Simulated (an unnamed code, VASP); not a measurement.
## One calculation of MgF2, two programs

INCAR

```
PREC     = Accurate       # precision mode
ENCUT    = 840            # plane-wave cutoff, eV
EDIFF    = 1E-6           # SCF threshold, eV
ISMEAR   = -1             # smearing method
SIGMA    = 0.1            # smearing width, eV
LREAL    = False          # projectors in reciprocal space
LASPH    = True           # aspherical terms in the spheres
NELM     = 120            # most SCF steps
ALGO     = Normal         # electronic algorithm
ISIF     = 2              # what is computed and relaxed
LWAVE    = False          # write WAVECAR
LCHARG   = True           # write CHGCAR
GGA      = CA             # functional
LELF     = True           # ELF
LVHAR    = True         
NBANDS   = 33             # bands
GGA_COMPAT= False
```

KPOINTS

```
Automatic mesh
0
Gamma
  7 7 10
```

The input POSCAR:

```
MgF2
1.0
    3.8547912184      0.0000000000      0.0000000000
    0.0000000000      3.8547912184      0.0000000000
    0.0000000000      0.0000000000      2.6088001243
Mg F
2 4
Direct
    0.0000000000      0.0000000000      0.0000000000
    0.5000000000      0.5000000000      0.5000000000
    0.3005144129      0.3005144129      0.0000000000
    0.6994855871      0.6994855871      0.0000000000
    0.8005144129      0.1994855871      0.5000000000
    0.1994855871      0.8005144129      0.5000000000
```

Input for the unnamed code:

```yaml
crystal:
  lattice:
    - [3.8547912184, 0.0, 0.0]
    - [0.0, 3.8547912184, 0.0]
    - [0.0, 0.0, 2.6088001243]
  atoms:
    - { symbol: Mg, position: [0.0, 0.0, 0.0] }
    - { symbol: Mg, position: [0.5, 0.5, 0.5] }
    - { symbol: F, position: [0.3005144129, 0.3005144129, 0.0] }
    - { symbol: F, position: [0.6994855871, 0.6994855871, 0.0] }
    - { symbol: F, position: [0.8005144129, 0.1994855871, 0.5] }
    - { symbol: F, position: [0.1994855871, 0.8005144129, 0.5] }
kpoints:
  mp_grid: { grid: [7, 7, 10] }
  band_path:
    path:
      - [0.0, 0.0, 0.0]
      - [0.0, 0.5, 0.0]
      - [0.5, 0.5, 0.0]
      - [0.0, 0.0, 0.0]
      - [0.0, 0.0, 0.5]
      - [0.0, 0.5, 0.5]
      - [0.5, 0.5, 0.5]
      - [0.0, 0.0, 0.5]
      - [0.0, 0.5, 0.0]
    npoints: 8
scf:
  occupations: { method: fermi_dirac, width: 0.1 }
hamiltonian:
  xc: lda
  pseudopotentials: { kind: paw }
output:
  forces: true
  stress: true
  eigenvalues: true
  populations: true
  dos: { projected: true, de: 0.2, e_range: [-14, 8] }
```

Change from the starting cell: volume scaled by 0.62, PAW files.

Alike in both runs: task single point; functional LDA; k mesh 7 × 7 × 10; occupations fermi-dirac, width 0.1 eV; no spin polarisation.

|  | VASP | unnamed code |
| --- | --- | --- |
| version | VASP 6.6.1 | unnamed code |
| potentials or method | VASP PAW LDA potentials, release 64 (Mg_sv, F) | PAW with the unnamed code's default frozen-core files, scalar-relativistic |
| plane-wave cutoff (eV) | 840 | 420 |
| valence electrons in the cell | 48 | 48 |

The unnamed code gave:

```
gap on the k mesh at the Fermi level (eV)                     : 11.11
pressure (GPa)                                                : 152.3
traceless stress, the component that is largest in VASP (GPa) : 0.04
rms of the force components (eV/Å)                            : 0.000
```

Task: Which values does VASP return?

Result: gap on the k mesh at the Fermi level (eV): 11.08; pressure (GPa): 156.6; traceless stress, the component that is largest in VASP (GPa): 0.40; rms of the force components (eV/Å): 0.004.

LDA's correlation is that of Perdew and Zunger in VASP and of Perdew and Wang (1992) in the unnamed code. Atom by atom the forces differ by 0.004 eV/Å (rms over components). Both programs put the cell under a high pressure, so it lies far from rest at this level.

Noted on VASP's run: the cell as given lies far from equilibrium.

How long it took:

- unnamed code: 3.5 s of wall time on 2 threads of an Arm Neoverse V1, started by `dft run input.yaml --threads 2 --pin off --max-ram 5120MiB --backend cpu --events-out ev --progress --plain --runs-dir out`.

Each run was timed once on a host shared with other jobs, which can slow it. A time includes anything else that the run computed. The unnamed code was a development build.
